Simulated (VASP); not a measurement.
A run of VASP 6.6.1:

INCAR

```
SYSTEM = ZrS2
PREC = Accurate ; ENCUT = 400
EDIFF = 1E-8 ; ISMEAR = -1
SIGMA = 0.01 ; LREAL = .FALSE.
LASPH = .TRUE. ; NELM = 120
ALGO = Normal ; ISIF = 2
LWAVE = .FALSE. ; LCHARG = .FALSE.
GGA = PE ; LEFG = .TRUE.
NBANDS = 19 ; GGA_COMPAT = .FALSE.
```

KPOINTS

```
regular mesh
0
G
  10 10 5
  0 0 0
```

The input POSCAR:

```
ZrS2
1.0
    3.6420589267      0.0000000000      0.0000000000
   -1.8210294633      3.1541155525      0.0000000000
    0.0000000000      0.0000000000      5.8694353587
Zr S
1 2
Direct
    0.0000000000      0.0000000000      0.0000000000
    0.3333333333      0.6666666667      0.2492000000
    0.6666666667      0.3333333333      0.7508000000
```

Potentials or basis: VASP PAW PBE potentials, release 64 (Zr_sv, S).

Command:

```sh
$ cat potpaw_PBE.64/Zr_sv/POTCAR potpaw_PBE.64/S/POTCAR > POTCAR
$ mpirun -np 1 vasp_std > vasp.out
```

Hardware: 1 thread of Intel(R) Xeon(R) Platinum 8259CL CPU @ 2.50GHz (Skylake/Cascade Lake) (shared host).

Problem. Estimate the wall time of this run.

Solution. Wall time 42 s on 1 thread of Intel(R) Xeon(R) Platinum 8259CL CPU @ 2.50GHz (Skylake/Cascade Lake), on a shared host, peak memory 0.18 GiB. Counts: scf iterations 17, k points 58.
